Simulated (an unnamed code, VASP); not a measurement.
**WSe2 in VASP and in the unnamed code**

```
CELL_PARAMETERS angstrom
3.31794 -0.16590 0.00000
-1.80264 2.95637 0.00000
0.00000 0.00000 16.65814
ATOMIC_POSITIONS crystal
W 0.00000 0.00000 0.00000
Se 0.33333 0.66667 0.09979
Se 0.33333 0.66667 0.90021
```

Change from the starting cell: strain -0.1000 x Voigt [0, 0, 0, 0, 0, 1], atoms carried along.

Alike in both runs: task single point; functional PBEsol; dispersion D3(BJ); k mesh 12 × 12 × 2; occupations gaussian, width 0.05 eV; no spin polarisation.

|  | VASP | unnamed code |
| --- | --- | --- |
| version | VASP 6.6.1 | unnamed code |
| potentials or method | VASP PAW PBE potentials, release 64 (W_sv, Se) | scalar-relativistic, plane waves, PAW |
| plane-wave cutoff (eV) | 520 | 420 |
| valence electrons in the cell | 26 | 46 |

```csv
,VASP,unnamed code,unnamed code less VASP
gap on the k mesh at the Fermi level (eV),1.49,1.49,+0.003
least direct gap on the mesh (eV),1.49,1.49,+0.003
rms of the force components (eV/Å),0.303,0.302,-0.0002
```

VASP's potentials were made for PBE, not for PBEsol. Atom by atom the forces differ by 0.028 eV/Å (rms over components). VASP's potentials hold 26 valence electrons a cell and the unnamed code's 46, so a difference there can come from the potentials and not from the codes.

Neither program's run includes spin-orbit coupling.

Cost of the runs:

- unnamed code: 76 s of wall time on 1 thread of an Intel Xeon at 2.5 GHz (Skylake/Cascade Lake), started by `dft run input.yaml --threads 1 --pin off --max-ram 2560MiB --backend cpu --events-out ev --progress --plain --runs-dir out`.

Each run was timed once on a shared host, so it is rough. A run may also have computed things that aren't shown. The unnamed code was a development build. These times show the scale of the cost.
